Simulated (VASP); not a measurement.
Te, 1 atom in the cell. The structure is cubic, space group Pm-3m (No. 221). Conventional cell: a = 2.798 Å, b = 2.798 Å, c = 2.798 Å, α = 90.00°, β = 90.00°, γ = 90.00°. Within 3.7 Å of Te (site symmetry m-3m) lie 6 Te at 2.80 Å. This isn't the form of Te at room conditions, which is trigonal, of chains.

- Program: VASP 6.6.1
- Task: relaxation of cell and atoms
- Functional: PBE
- Potentials or basis: VASP PAW PBE potentials, release 64 (Te)
- Cutoff: 600 eV
- k mesh: 14 × 14 × 14
- Occupations: fermi-dirac, width 0.1 eV
- Spin: no spin polarisation
- Target pressure: 50 GPa
- Dipole correction: no
- Further INCAR settings: ALGO = Normal; EDIFF = 1e-06; IBRION = 2; EDIFFG = -0.005; NSW = 32; ISIF = 3

Potentials or basis: VASP PAW PBE potentials, release 64 (Te).

Command:

```console
$ cat potpaw_PBE.64/Te/POTCAR > POTCAR
$ mpirun -np 1 vasp_std > vasp.out
```

Hardware: 1 thread of Intel(R) Xeon(R) 6975P-C (Granite Rapids), on a shared host.

Q: Estimate the wall time of this run.

A: It took 17 s on 1 thread of Intel(R) Xeon(R) 6975P-C (Granite Rapids) (shared host), peak memory 0.16 GiB. Counts: scf iterations 19, k points 120, ion steps 3.
